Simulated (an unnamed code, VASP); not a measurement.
# CaScC4N4 in VASP and in the unnamed code

INCAR

```
PREC = Accurate ; ENCUT = 520
EDIFF = 1E-6 ; ISMEAR = 0
SIGMA = 0.1 ; LREAL = F
LASPH = T ; NELM = 60
ALGO = Normal ; ISIF = 2
LWAVE = F ; LCHARG = F
GGA = PE ; NBANDS = 40
```

KPOINTS

```
Automatic mesh
0
Gamma
  2 2 4
```

File POSCAR:

```
CaScC4N4
1.0
    7.6310963800      0.0000000000      0.0000000000
    0.0000000000      7.6310963800      0.0000000000
    0.0000000000      0.0000000000      4.0447669200
Ca Sc C N
1 1 4 4
Direct
    0.0000000000      0.0000000000      0.0000000000
    0.5000000000      0.5000000000      0.0000000000
    0.1951445500      0.8048554500      0.0000000000
    0.8048554500      0.1951445500      0.0000000000
    0.1951445500      0.1951445500      0.0000000000
    0.8048554500      0.8048554500      0.0000000000
    0.3035581900      0.6964418100      0.0000000000
    0.6964418100      0.3035581900      0.0000000000
    0.3035581900      0.3035581900      0.0000000000
    0.6964418100      0.6964418100      0.0000000000
```

Input for the unnamed code:

```yaml
crystal:
  lattice:
    - [7.63109638, 0.0, 0.0]
    - [0.0, 7.63109638, 0.0]
    - [0.0, 0.0, 4.04476692]
  atoms:
    - { symbol: Ca, position: [0.0, 0.0, 0.0] }
    - { symbol: Sc, position: [0.5, 0.5, 0.0] }
    - { symbol: C, position: [0.19514455, 0.80485545, 0.0] }
    - { symbol: C, position: [0.80485545, 0.19514455, 0.0] }
    - { symbol: C, position: [0.19514455, 0.19514455, 0.0] }
    - { symbol: C, position: [0.80485545, 0.80485545, 0.0] }
    - { symbol: "N", position: [0.30355819, 0.69644181, 0.0] }
    - { symbol: "N", position: [0.69644181, 0.30355819, 0.0] }
    - { symbol: "N", position: [0.30355819, 0.30355819, 0.0] }
    - { symbol: "N", position: [0.69644181, 0.69644181, 0.0] }
basis:
  ecutwfc: 420
kpoints:
  mp_grid: { grid: [2, 2, 4] }
hamiltonian:
  xc: pbe
scf:
  occupations: { method: gaussian, width: 0.1 }
  lower_state_search: "off"
output:
  forces: true
  stress: true
  eigenvalues: true
```

Alike in both runs: task single point; functional PBE; k mesh 2 × 2 × 4; occupations gaussian, width 0.1 eV; no spin polarisation.

```csv
,VASP,unnamed code
version,VASP 6.6.1,unnamed code
potentials or method,"VASP PAW PBE potentials, release 64 (Ca_sv, Sc_sv, C, N)","scalar-relativistic, plane waves, PAW"
plane-wave cutoff (eV),520,420
valence electrons in the cell,57,57
```

```csv
,VASP,unnamed code,unnamed code less VASP
gap on the k mesh at the Fermi level (eV),none,none,-
pressure (GPa),10.8,10.3,-0.50
"traceless stress, the component that is largest in VASP (GPa)",-10.39,-9.81,+0.576
rms of the force components (eV/Å),1.214,1.319,+0.1042
```

Atom by atom the forces differ by 0.176 eV/Å (rms over components). A gap of «none» marks a metal or a gap that the smearing closes.

The k mesh is coarse, so the values compare programs but aren't converged. Noted on VASP's run: the standard files for N, O and F lose accuracy on very short bonds.

Run times:

|  | VASP | unnamed code |
| --- | --- | --- |
| wall time | not given | 3 s |
| run on | 1 core | 1 thread |
| processor | Intel Xeon Platinum 8559C (Emerald Rapids) | Intel Xeon 6975P-C (Granite Rapids) |
| launch command | `mpirun -np 1 vasp_std > vasp.out` | `dft run input.yaml --threads 1 --pin off --max-ram 2560MiB --backend cpu --events-out ev --progress --plain --runs-dir out` |

Each run was timed once on a host shared with other jobs, which can slow it. A time includes anything else that the run computed. The unnamed code was a development build. These times show the scale of the cost.
